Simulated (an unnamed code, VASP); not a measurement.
## Cu in VASP and in the unnamed code

The input INCAR:

```
PREC = Accurate ; ENCUT = 600
EDIFF = 1E-6 ; ISMEAR = -1
SIGMA = 0.1 ; LREAL = F
LASPH = T ; NELM = 60
ALGO = Normal ; ISIF = 3
LWAVE = F ; LCHARG = F
GGA = RP ; IBRION = 2
NSW = 80 ; EDIFFG = -0.01
```

Contents of KPOINTS:

```
regular mesh
0
Gamma
  11 11 11
```

The input POSCAR:

```
Cu
1.0
    0.0000000000      2.5168736955      2.5168736955
    2.5168736955      0.0000000000      2.5168736955
    2.5168736955      2.5168736955      0.0000000000
Cu
2
Direct
    0.1250000000      0.1250000000      0.1250000000
    0.8750000000      0.8750000000      0.8750000000
```

Input for the unnamed code:

```yaml
crystal:
  lattice:
    - [0.0, 2.5168736955, 2.5168736955]
    - [2.5168736955, 0.0, 2.5168736955]
    - [2.5168736955, 2.5168736955, 0.0]
  atoms:
    - { symbol: Cu, position: [0.125, 0.125, 0.125] }
    - { symbol: Cu, position: [0.875, 0.875, 0.875] }
hamiltonian:
  xc: rpbe
  pseudopotentials:
    kind: paw
    paw:
      Cu: "pseudopotentials/Cu.paw"
basis:
  ecutwfc: 420
  fft_grid_basis: typed
kpoints:
  mp_grid: { grid: [11, 11, 11], shift: [0, 0, 0] }
magnetization:
  spin_polarized: false
scf:
  occupations: { method: fermi_dirac, width: 0.1 }
relax:
  max_steps: 60
  f_tol: 0.01
  cell: {}
```

Alike in both runs: task relaxation of cell and atoms; functional RPBE; k mesh 11 × 11 × 11; occupations fermi-dirac, width 0.1 eV; no spin polarisation.

```csv
,VASP,unnamed code
version,VASP 6.6.1,unnamed code
potentials or method,"VASP PAW PBE potentials, release 64 (Cu), cutoff 600 eV","plane waves (420 eV) with PAW, scalar-relativistic"
valence electrons in the cell,22,38
```

VASP gave:

- relaxed volume (Å³/atom): 20.25
- relaxed cell length with the largest relative difference (Å): 3.855

Task: What did the unnamed code give for the same quantities?

Result: Relaxed volume (Å³/atom): 20.18; relaxed cell length with the largest relative difference (Å): 3.850.

VASP's potentials were made for PBE, not for RPBE. VASP's potentials hold 22 valence electrons a cell and the unnamed code's 38, so a difference there can come from the potentials and not from the codes.

Noted on VASP's run: the volume moved by over 15 %.

Cost of the runs:

|  | VASP | unnamed code |
| --- | --- | --- |
| wall time | not given | 10 s |
| run on | 1 core | 2 threads |
| processor | Intel Xeon 6975P-C | Intel Xeon Platinum 8375C (Ice Lake) |
| launch command | `mpirun -np 1 vasp_std > vasp.out` | `dft run input.yaml --threads 2 --pin off --max-ram 5120MiB --backend cpu --events-out ev --progress --plain --runs-dir out` |

Each time is that of a single run on a shared host, so it is rough. The unnamed code's time covers its whole relaxation, of 9 steps. The unnamed code was a development build. These times show the scale of the cost.
